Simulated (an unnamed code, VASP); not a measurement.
**One calculation of WCl5, two programs**

```
W Cl
1.0
    14.00000    0.00000    0.00000
     0.00000   14.00000    0.00000
     0.00000    0.00000   14.00000
W Cl
1 5
Cartesian
  7.0003 7.0000 7.0000
  6.9999 7.0000 9.3163
  6.9999 7.0000 4.6837
  9.2439 7.0000 7.0000
  5.8780 8.9429 7.0000
  5.8780 5.0571 7.0000
```

Alike in both runs: functional PBE; dispersion D3(BJ); k mesh 1 × 1 × 1; occupations gaussian, width 0.05 eV; collinear spin.

The unnamed code relaxed the structure, and its values are those at the end. VASP's run is a single point on that final structure, the one shown.

|  | VASP | unnamed code |
| --- | --- | --- |
| version | VASP 6.6.1 | unnamed code |
| potentials or method | VASP PAW PBE potentials, release 64 (W_sv, Cl) | scalar-relativistic, plane waves, PAW |
| plane-wave cutoff (eV) | 400 | 420 |
| valence electrons in the cell | 49 | 49 |

```csv
,VASP,unnamed code,unnamed code less VASP
gap on the k mesh at the Fermi level (eV),none,none,-
net moment per atom (μB),0.17,0.17,0.000
size of the moment on the site where the two differ most (μB),0.73,0.52,-0.211
```

Site moments also hang on the region over which each program counts them. A gap of «none» marks a metal or a gap that the smearing closes. The unnamed code's warnings: end state compared, open shared shell at semilocal close, xc potential rough in thin density.

Spin-orbit coupling is off throughout.

Cost of the runs:

- unnamed code: 22 s of wall time on 8 threads of an AMD EPYC 9R45 (Zen 5), started by `dft run input.yaml --threads 8 --pin off --max-ram 24576MiB --backend cpu --events-out ev --progress --plain --runs-dir out`.

Each time is that of a single run on a shared host, so it is rough. The unnamed code's time covers its whole relaxation, of 6 steps. The unnamed code was a development build. These times show the scale of the cost.
